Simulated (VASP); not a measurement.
# Si7Ge (Cmm2) in VASP: further runs

Runs on Si7Ge. Level: r2SCAN. Tasks: single point.

All numbers are computed with VASP 6.6.1; they aren't measurements. Logs are shortened: lines on timing, memory, paths and dates and some standing lists are left out, and cuts for length are marked.

## Step 1: The cell of the first run

Symmetry: Cmm2, No. 35, orthorhombic system. Conventional cell: a = 7.733 Å, b = 7.733 Å, c = 5.468 Å, α = 90.00°, β = 90.00°, γ = 90.00°. Within 3.1 Å of Si (site symmetry m) lie 3 Si at 2.36 Å and 1 Ge at 2.55 Å. Si (site symmetry 2) has 4 Si at 2.36 Å within 3.1 Å. Si (site symmetry mm2) has 4 Si at 2.36 Å within 3.1 Å. Within 3.0 Å of Si (site symmetry m) lie 1 Ge at 2.25 Å and 3 Si at 2.36 Å. Ge (site symmetry mm2) has 4 Si at 2.25 to 2.55 Å within 3.0 Å.

## Step 2: Single point, r2SCAN (all Si atoms moved +0.263 Å, as atom 1 along Cartesian [0 0 1])

File POSCAR:

```
Si7Ge
1.0
    5.4679684317      0.0000000000      0.0000000000
    0.0000000000      5.4679684317      0.0000000000
    0.0000000000      0.0000000000      5.4679684317
Si Ge
7 1
Direct
    0.2524307582      0.2524307582      0.3004376191
    0.0000000000      0.5000000000      0.5480068609
    0.5000000000      0.5000000000      0.0480068609
    0.5000000000      0.0000000000      0.5480068609
    0.7475692418      0.2524307582      0.7955761027
    0.7475692418      0.7475692418      0.3004376191
    0.2524307582      0.7475692418      0.7955761027
    0.0000000000      0.0000000000      0.0000000000
```

File INCAR.step1:

```
SYSTEM = Si7Ge
PREC = Accurate ; ENCUT = 520
ISMEAR = 0 ; SIGMA = 0.05
LREAL = .FALSE. ; LASPH = .TRUE.
NELM = 80 ; NBANDS = 31
GGA = PE ; ALGO = Normal
EDIFF = 1E-4 ; LWAVE = .TRUE.
LCHARG = .FALSE.
```

File INCAR.step2:

```
SYSTEM = Si7Ge
PREC = Accurate ; ENCUT = 520
EDIFF = 1E-6 ; ISMEAR = 0
SIGMA = 0.05 ; LREAL = .FALSE.
LASPH = .TRUE. ; NELM = 80
ALGO = Normal ; ISIF = 2
LWAVE = .FALSE. ; LCHARG = .FALSE.
METAGGA = R2SCAN ; LMIXTAU = .TRUE.
NBANDS = 31 ; ISTART = 1
```

File KPOINTS:

```
regular mesh
0
G
  6 6 6
  0 0 0
```

Potentials or basis: VASP PAW PBE potentials, release 64 (Si, Ge_d).

Started as:

```sh
> cat potpaw_PBE.64/Si/POTCAR potpaw_PBE.64/Ge_d/POTCAR > POTCAR
> cp INCAR.step1 INCAR
> mpirun -np 1 vasp_std > vasp.out
> cp INCAR.step2 INCAR
> mpirun -np 1 vasp_std > vasp.out
```

OUTCAR:

```text
SYSTEM = Si7Ge
   PREC = Accurate
   ENCUT = 520
   EDIFF = 1E-6
   ISMEAR = 0
   LREAL = .FALSE.
   LASPH = .TRUE.
   NELM = 80
   ISIF = 2
   METAGGA = R2SCAN
   ISTART = 1

 ion  position               nearest neighbor table
   1  0.252  0.252  0.300-   2 2.36   3 2.36   4 2.36   8 2.55
   2  0.000  0.500  0.548-   5 2.36   7 2.36   6 2.36   1 2.36
   3  0.500  0.500  0.048-   1 2.36   6 2.36   5 2.36   7 2.36
   4  0.500  0.000  0.548-   5 2.36   7 2.36   6 2.36   1 2.36
   5  0.748  0.252  0.796-   8 2.25   4 2.36   2 2.36   3 2.36
   6  0.748  0.748  0.300-   2 2.36   3 2.36   4 2.36   8 2.55
   7  0.252  0.748  0.796-   8 2.25   4 2.36   2 2.36   3 2.36
   8  0.000  0.000  0.000-   5 2.25   7 2.25   6 2.55   1 2.55

  LATTYP: Found a simple cubic cell.
 ALAT       =     5.4679684317

  Lattice vectors:

 A1 = (   5.4679684317,   0.0000000000,   0.0000000000)
 A2 = (   0.0000000000,   5.4679684317,   0.0000000000)
 A3 = (   0.0000000000,   0.0000000000,   5.4679684317)

Analysis of symmetry for initial positions (statically):
=====================================================================
 Subroutine PRICEL returns:
 Original cell was already a primitive cell.

 Routine SETGRP: Setting up the symmetry group for a
 simple cubic supercell.

 Subroutine GETGRP returns: Found  4 space group operations
 (whereof  4 operations were pure point group operations)
 out of a pool of 48 trial point group operations.

The static configuration has the point symmetry C_2v.

Analysis of symmetry for dynamics (positions and initial velocities):
=====================================================================
 Subroutine PRICEL returns:
 Original cell was already a primitive cell.

 Routine SETGRP: Setting up the symmetry group for a
 simple cubic supercell.

 Subroutine GETGRP returns: Found  4 space group operations
 (whereof  4 operations were pure point group operations)
 out of a pool of 48 trial point group operations.

The dynamic configuration has the point symmetry C_2v.

 Subroutine INISYM returns: Found  4 space group operations
 (whereof  4 operations are pure point group operations),
 and found     1 'primitive' translations

----------------------------------------------------------------------------------------

                                     Primitive cell

  volume of cell :     163.4850

  direct lattice vectors                    reciprocal lattice vectors
     5.467968432  0.000000000  0.000000000     0.182883280  0.000000000  0.000000000
     0.000000000  5.467968432  0.000000000     0.000000000  0.182883280  0.000000000
     0.000000000  0.000000000  5.467968432     0.000000000  0.000000000  0.182883280

  length of vectors
     5.467968432  5.467968432  5.467968432     0.182883280  0.182883280  0.182883280

  position of ions in fractional coordinates (direct lattice)
     0.252430758  0.252430758  0.300437619
     0.000000000  0.500000000  0.548006861
     0.500000000  0.500000000  0.048006861
     0.500000000  0.000000000  0.548006861
     0.747569242  0.252430758  0.795576103
     0.747569242  0.747569242  0.300437619
     0.252430758  0.747569242  0.795576103
     0.000000000  0.000000000  0.000000000

  ion indices of the primitive-cell ions
   primitive index   ion index
                 1           1
                 2           2
                 3           3
                 4           4
                 5           5
                 6           6
                 7           7
                 8           8

----------------------------------------------------------------------------------------

 KPOINTS: regular mesh

Automatic generation of k-mesh.
 Grid dimensions read from file:
 generate k-points for:    6    6    6

 Generating k-lattice:

  Cartesian coordinates                     Fractional coordinates (reciprocal lattice)
     0.030480547  0.000000000  0.000000000     0.166666667  0.000000000  0.000000000
     0.000000000  0.030480547  0.000000000     0.000000000  0.166666667  0.000000000
     0.000000000  0.000000000  0.030480547     0.000000000  0.000000000  0.166666667

  Length of vectors
     0.030480547  0.030480547  0.030480547

  Shift w.r.t. Gamma in fractional coordinates (k-lattice)
     0.000000000  0.000000000  0.000000000

 Subroutine IBZKPT returns following result:
 ===========================================

 Found     52 irreducible k-points:

 Following reciprocal coordinates:
            Coordinates               Weight
  0.000000  0.000000  0.000000      1.000000
  0.166667  0.000000  0.000000      4.000000
  0.000000  0.000000  0.166667      2.000000
  0.333333  0.000000  0.000000      4.000000
  0.000000  0.000000  0.333333      2.000000
  0.500000  0.000000  0.000000      2.000000
[... 16 lines left out ...]
  0.333333  0.000000  0.500000      4.000000
  0.500000  0.500000  0.000000      1.000000
 [... further k-points ...]
   k-points           NKPTS =     52   k-points in BZ     NKDIM =     52   number of bands    NBANDS=     31
   number of dos      NEDOS =    301   number of ions     NIONS =      8
   total plane-waves  NPLWV =  74088
   dimension x,y,z NGX =    42 NGY =   42 NGZ =   42
   dimension x,y,z NGXF=    84 NGYF=   84 NGZF=   84
   ions per type =               7   1
   NGX,Y,Z   is equivalent  to a cutoff of  12.77, 12.77, 12.77 a.u.
   NGXF,Y,Z  is equivalent  to a cutoff of  25.54, 25.54, 25.54 a.u.
 SYSTEM =  Si7Ge
   PREC   = accura    normal or accurate (medium, high low for compatibility)
   ISTART =      1    job   : 0-new  1-cont  2-samecut
   ICHARG =      0    charge: 1-file 2-atom 10-const
   ISPIN  =      1    spin polarized calculation?
   LNONCOLLINEAR =      F non collinear calculations
   LSORBIT =      F    spin-orbit coupling
   LASPH  =      T    aspherical Exc in radial PAW
   ENCUT  =  520.0 eV  38.22 Ry    6.18 a.u.  10.17 10.17 10.17*2*pi/ulx,y,z
   NELM   =     80;   NELMIN=  2; NELMDL=  0     # of ELM steps
   EDIFF  = 0.1E-05   stopping-criterion for ELM
   LREAL  =      F    real-space projection
   EDIFFG = 0.1E-04   stopping-criterion for IOM
   NSW    =      0    number of steps for IOM
   IBRION =     -1    ionic relax: 0-MD 1-quasi-New 2-CG
   NFREE  =      0    steps in history (QN), initial steepest desc. (CG)
   ISIF   =      2    stress and relaxation
   ISYM   =      2    0-nonsym 1-usesym 2-fastsym
   POTIM  = 0.5000    time-step for ionic-motion
   TEBEG  =    0.0;   TEEND  =   0.0 temperature during run
   PSTRESS=    0.0 pullay stress
   NELECT =      42.0000    total number of electrons
   NUPDOWN=      -1.0000    fix difference up-down
   EMIN   =  10.00;   EMAX   =-10.00  energy-range for DOS
   EFERMI =   0.00;   METHOD = LEGACY
   ISMEAR =     0;   SIGMA  =   0.05  broadening in eV -4-tet -1-fermi 0-gaus
   EFERMI_NEDOS =   21; number of points for ismear=-14 and -15
   IALGO  =     38    algorithm
   IMIX   =      4    mixing-type and parameters
     AMIX     =   0.40;   BMIX     =  1.00
     AMIX_MAG =   1.60;   BMIX_MAG =  1.00
  volume/ion in A,a.u.               =      20.44       137.91
  Fermi-wavevector in a.u.,A,eV,Ry     =   1.040715  1.966667 14.736311  1.083088
  Thomas-Fermi vector in A             =   2.175304
   LORBIT       =      0    0 simple, 1 ext, 2 COOP (PROOUT), +10 PAW based schemes
   METAGGA = R2SCAN    functional components
   LHFCALC =     F    Hartree Fock is set to
   AEXX    =    0.0000 exact exchange contribution
   IVDW    =     0    specifies the selected vdW correction
   LEPSILON=     F    determine dielectric tensor
   LRPA    =     F    only Hartree local field effects (RPA)
 non-spin polarized calculation
 Gauss-broadening in eV      SIGMA  =   0.05
  energy-cutoff  :      520.00
  volume of cell :      163.49
 maximum number of plane-waves:      4436
 NGX is ok and might be reduce to    42

 number of electron      42.0000023 magnetization

 Free energy of the ion-electron system (eV)
  ---------------------------------------------------
  ext. energy  EPLUGINS =         0.00000000
  ---------------------------------------------------
  free energy    TOTEN  =       -74.81538277 eV

  energy without entropy =      -74.81538277  energy(sigma->0) =      -74.81538277

 E-fermi :   5.9851     XC(G=0):  -9.9748

 val. band max:        5.8137609182   @ k =   0.0000   0.0000   0.0000
 cond. band min:       6.1564093248   @ k =   0.0000   0.0000   0.0000
 fundamental gap:      0.3426484066
 Fermi energy:         5.9850579876

 k-point     1 :       0.0000    0.0000    0.0000
  band No.  band energies     occupation
      1     -19.3165      2.00000
      2     -19.3153      2.00000
      3     -19.2956      2.00000
      4     -19.2766      2.00000
      5     -19.2748      2.00000
      6      -7.0944      2.00000
[... 23 lines left out ...]
     30       8.6107      0.00000
     31       9.0001      0.00000

 k-point     2 :       0.1667    0.0000    0.0000
  band No.  band energies     occupation
      1     -19.3166      2.00000
      2     -19.3153      2.00000
      3     -19.2957      2.00000
      4     -19.2766      2.00000
      5     -19.2748      2.00000
      6      -6.9698      2.00000
[... 23 lines left out ...]
     30       9.0516      0.00000
     31       9.6753      0.00000

 k-point     3 :       0.0000    0.0000    0.1667
  band No.  band energies     occupation
      1     -19.3166      2.00000
      2     -19.3153      2.00000
      3     -19.2957      2.00000
      4     -19.2766      2.00000
      5     -19.2748      2.00000
      6      -6.9736      2.00000
[... 23 lines left out ...]
     30       9.1399      0.00000
     31       9.7012      0.00000

 k-point     4 :       0.3333    0.0000    0.0000
  band No.  band energies     occupation
      1     -19.3166      2.00000
      2     -19.3153      2.00000
      3     -19.2957      2.00000
      4     -19.2766      2.00000
      5     -19.2747      2.00000
      6      -6.6006      2.00000
[... 23 lines left out ...]
     30      10.2501      0.00000
     31      10.3150      0.00000

 k-point     5 :       0.0000    0.0000    0.3333
  band No.  band energies     occupation
      1     -19.3166      2.00000
      2     -19.3153      2.00000
      3     -19.2957      2.00000
      4     -19.2765      2.00000
      5     -19.2748      2.00000
      6      -6.6234      2.00000
[... 23 lines left out ...]
     30      10.1732      0.00000
     31      10.3172      0.00000
[... 542 lines left out ...]
     30      10.5286      0.00000
     31      10.8365      0.00000

 k-point    22 :       0.0000    0.5000    0.3333
  band No.  band energies     occupation
      1     -19.3166      2.00000
      2     -19.3153      2.00000
      3     -19.2957      2.00000
      4     -19.2765      2.00000
      5     -19.2747      2.00000
      6      -5.7215      2.00000
[... 23 lines left out ...]
     30      10.6635      0.00000
     31      10.7433      0.00000

 k-point    23 :       0.3333    0.0000    0.5000
  band No.  band energies     occupation
      1     -19.3166      2.00000
      2     -19.3153      2.00000
      3     -19.2957      2.00000
      4     -19.2765      2.00000
      5     -19.2747      2.00000
      6      -5.8113      2.00000
[... 23 lines left out ...]
     30      10.5337      0.00000
     31      10.9191      0.00000

 k-point    24 :       0.5000    0.5000    0.0000
  band No.  band energies     occupation
      1     -19.3166      2.00000
      2     -19.3154      2.00000
      3     -19.2957      2.00000
      4     -19.2765      2.00000
      5     -19.2745      2.00000
      6      -5.3855      2.00000
[... 23 lines left out ...]
     30      10.7777      0.00000
     31      11.0547      0.00000

 [... further k-points ...]

------------------------ aborting loop because EDIFF is reached ----------------------------------------

  FORCE on cell =-STRESS in cart. coord.  units (eV):
  Direction    XX          YY          ZZ          XY          YZ          ZX
  --------------------------------------------------------------------------------------
  -------------------------------------------------------------------------------------
  Total        0.9011607      0.9011607     -0.3634131     -2.6498572      0.0000000      0.0000000
  in kB        8.8315077      8.8315077     -3.5615018    -25.9689894      0.0000000      0.0000000
  external PRESSURE =       4.7005046 kB  Pullay stress =       0.0000000 kB

 VOLUME and BASIS-vectors are now :
 -----------------------------------------------------------------------------
  energy-cutoff  :      520.00
  volume of cell :      163.49
      direct lattice vectors                 reciprocal lattice vectors
     5.467968432  0.000000000  0.000000000     0.182883280  0.000000000  0.000000000
     0.000000000  5.467968432  0.000000000     0.000000000  0.182883280  0.000000000
     0.000000000  0.000000000  5.467968432     0.000000000  0.000000000  0.182883280

 POSITION                                       TOTAL-FORCE (eV/Angst)
 -----------------------------------------------------------------------------------
      1.38028      1.38028      1.64278        -0.432642     -0.432642     -0.713567
      0.00000      2.73398      2.99648        -0.000000     -0.000000     -0.248925
      2.73398      2.73398      0.26250        -0.000000     -0.000000      0.435658
      2.73398      0.00000      2.99648        -0.000000     -0.000000     -0.248925
      4.08769      1.38028      4.35019        -0.831692      0.831692     -0.913850
      4.08769      4.08769      1.64278         0.432642      0.432642     -0.713567
      1.38028      4.08769      4.35019         0.831692     -0.831692     -0.913850
      0.00000      0.00000      0.00000        -0.000000     -0.000000      3.317025
 -----------------------------------------------------------------------------------
    total drift:                               -0.000000     -0.000000     -0.000842

  FREE ENERGIE OF THE ION-ELECTRON SYSTEM (eV)
  ---------------------------------------------------
  free  energy   TOTEN  =       -74.8153827725 eV

  energy  without entropy=      -74.8153827704  energy(sigma->0) =      -74.81538277
```

Run time: 15 min. Hardware: 1 thread of Intel Xeon 8259CL, shared host; peak memory 0.43 GiB.

Results:

* Free energy: -74.8154 eV
* Pressure: 0.5 GPa
* Largest force: 3.317 eV/Å
* Band gap on the k mesh: 0.34 eV

Forces on the atoms (eV/Å):
```
Si  -0.433 -0.433 -0.714
Si   0.000  0.000 -0.249
Si   0.000  0.000  0.436
Si   0.000  0.000 -0.249
Si  -0.832  0.832 -0.914
Si   0.433  0.433 -0.714
Si   0.832 -0.832 -0.914
Ge   0.000  0.000  3.317
```

Stress tensor (GPa, compression positive):
```
 0.88 -2.60  0.00
-2.60  0.88  0.00
 0.00  0.00 -0.36
```

Caveat: the cell differs from its parent crystal (all Si atoms moved +0.263 Å, as atom 1 along Cartesian [0 0 1]); the PAW data sets were made with another functional, which shifts forces and pressure a little.

## Step 3: Single point, r2SCAN (all Si atoms moved +0.188 Å, as atom 1 along Cartesian [0 0 1])

File POSCAR:

```
Si7Ge
1.0
    5.4679684317      0.0000000000      0.0000000000
    0.0000000000      5.4679684317      0.0000000000
    0.0000000000      0.0000000000      5.4679684317
Si Ge
7 1
Direct
    0.2524307582      0.2524307582      0.2867213731
    0.0000000000      0.5000000000      0.5342906149
    0.5000000000      0.5000000000      0.0342906149
    0.5000000000      0.0000000000      0.5342906149
    0.7475692418      0.2524307582      0.7818598567
    0.7475692418      0.7475692418      0.2867213731
    0.2524307582      0.7475692418      0.7818598567
    0.0000000000      0.0000000000      0.0000000000
```

File INCAR.step1:

```
ALGO     = Normal         # electronic algorithm
EDIFF    = 1E-4           # SCF threshold, eV
ENCUT    = 520            # plane-wave cutoff, eV
GGA      = PE             # functional
ISMEAR   = 0              # smearing method
LASPH    = True           # aspherical terms in the spheres
LCHARG   = False          # write CHGCAR
LREAL    = False          # projectors in reciprocal space
LWAVE    = True           # write WAVECAR
NBANDS   = 31             # bands
NELM     = 100            # most SCF steps
PREC     = Accurate       # precision mode
SIGMA    = 0.05           # smearing width, eV
```

File INCAR.step2:

```
ALGO     = Normal         # electronic algorithm
EDIFF    = 1E-6           # SCF threshold, eV
ENCUT    = 520            # plane-wave cutoff, eV
ISIF     = 2              # what is computed and relaxed
ISMEAR   = 0              # smearing method
ISTART   = 1            
LASPH    = True           # aspherical terms in the spheres
LCHARG   = True           # write CHGCAR
LELF     = True           # ELF
LMIXTAU  = True         
LREAL    = False          # projectors in reciprocal space
LVHAR    = True         
LWAVE    = False          # write WAVECAR
METAGGA  = R2SCAN         # meta-GGA
NBANDS   = 31             # bands
NELM     = 100            # most SCF steps
PREC     = Accurate       # precision mode
SIGMA    = 0.05           # smearing width, eV
```

File KPOINTS:

```
k-points
0
Gamma
  6 6 6
```

Potentials or basis: VASP PAW PBE potentials, release 64 (Si, Ge_d).

Started as:

```sh
> cat potpaw_PBE.64/Si/POTCAR potpaw_PBE.64/Ge_d/POTCAR > POTCAR
> cp INCAR.step1 INCAR
> mpirun -np 1 vasp_std > vasp.out
> cp INCAR.step2 INCAR
> mpirun -np 1 vasp_std > vasp.out
```

Run time: 15 min. Hardware: 1 thread of Intel Xeon 8259CL, shared host; peak memory 0.43 GiB.

The run converged. Its results:

```yaml
Free_energy: -75.0311 eV
Pressure: 0.2 GPa
Largest_force: 2.424 eV/Å
Band_gap_on_the_k_mesh: 0.39 eV
```

Forces in eV/Å, atoms in the order of the input:
```
Si  -0.340 -0.340 -0.538
Si   0.000  0.000 -0.179
Si   0.000  0.000  0.317
Si   0.000  0.000 -0.179
Si  -0.557  0.557 -0.654
Si   0.340  0.340 -0.538
Si   0.557 -0.557 -0.654
Ge   0.000  0.000  2.424
```

Stress tensor (GPa, compression positive):
```
 0.38 -1.82  0.00
-1.82  0.38  0.00
 0.00  0.00 -0.26
```

Levels at points of the mesh, in eV from the valence-band top:
```csv
k point,band 19,band 20,band 21,band 22,band 23,band 24
"(0.00, 0.00, 0.00)",-0.43,-0.22,0.00,0.39,0.61,0.71
"(0.50, 0.00, 0.00)",-2.27,-2.09,-2.07,1.01,1.18,3.16
"(0.00, 0.00, 0.50)",-2.38,-2.17,-1.86,0.99,1.18,3.15
"(0.50, 0.50, 0.00)",-1.77,-1.64,-1.27,2.29,2.36,2.41
"(0.00, 0.50, 0.50)",-1.74,-1.52,-1.42,2.37,2.39,2.44
"(0.50, 0.50, 0.50)",-1.54,-1.29,-0.98,1.13,1.56,1.57
```

Caveat: the cell differs from its parent crystal (all Si atoms moved +0.188 Å, as atom 1 along Cartesian [0 0 1]); the PAW data sets were made with another functional, which shifts forces and pressure a little.

[end of part 1 of 2]
